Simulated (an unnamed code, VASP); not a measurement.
# One calculation of Li2YAl3, two programs

```
Li Y Al
1.0
     4.74547    0.00000    0.00000
    -2.37274    4.10970    0.00000
     0.00000    0.00000    5.83123
Li Y Al
2 1 3
Direct
  0.33333 0.66667 0.00000
  0.66667 0.33333 0.00000
  0.00000 0.00000 0.50000
  0.33333 0.66667 0.50000
  0.66667 0.33333 0.50000
  0.00000 0.00000 0.00000
```

Alike in both runs: task relaxation of cell and atoms; functional PBE; k mesh 6 × 6 × 4; occupations gaussian, width 0.1 eV; no spin polarisation.

```csv
,VASP,unnamed code
version,VASP 6.6.1,unnamed code
potentials or method,"VASP PAW PBE potentials, release 64 (Li_sv, Y_sv, Al)","scalar-relativistic, plane waves, PAW"
plane-wave cutoff (eV),600,420
valence electrons in the cell,26,26
```

|  | VASP | unnamed code | unnamed code less VASP |
| --- | --- | --- | --- |
| gap on the k mesh at the Fermi level, each at its own relaxed structure (eV) | none | none | - |
| relaxed volume (Å³/atom) | 21.58 | 21.61 | +0.025 |
| relaxed length of the cell vector where the two differ most in proportion (Å) | 5.765 | 5.779 | +0.0138 |

A gap of «none» marks a metal or a gap that the smearing closes.

Noted on VASP's run: the cutoff is under 1.25 times that of the potentials, so the pressure is a little rough.

How long it took:

|  | VASP | unnamed code |
| --- | --- | --- |
| wall time | not given | 16 s |
| run on | 1 core | 1 thread |
| processor | Intel Xeon 6975P-C (Granite Rapids) | Arm Neoverse V1 |
| launch command | `mpirun -np 1 vasp_std > vasp.out` | `dft run input.yaml --threads 1 --pin off --max-ram 2048MiB --backend cpu --events-out ev --progress --plain --runs-dir out` |

Each run was timed once on a shared host, so it is rough. The unnamed code's time covers its whole relaxation, of 5 steps. The unnamed code was a development build. These times show the scale of the cost.
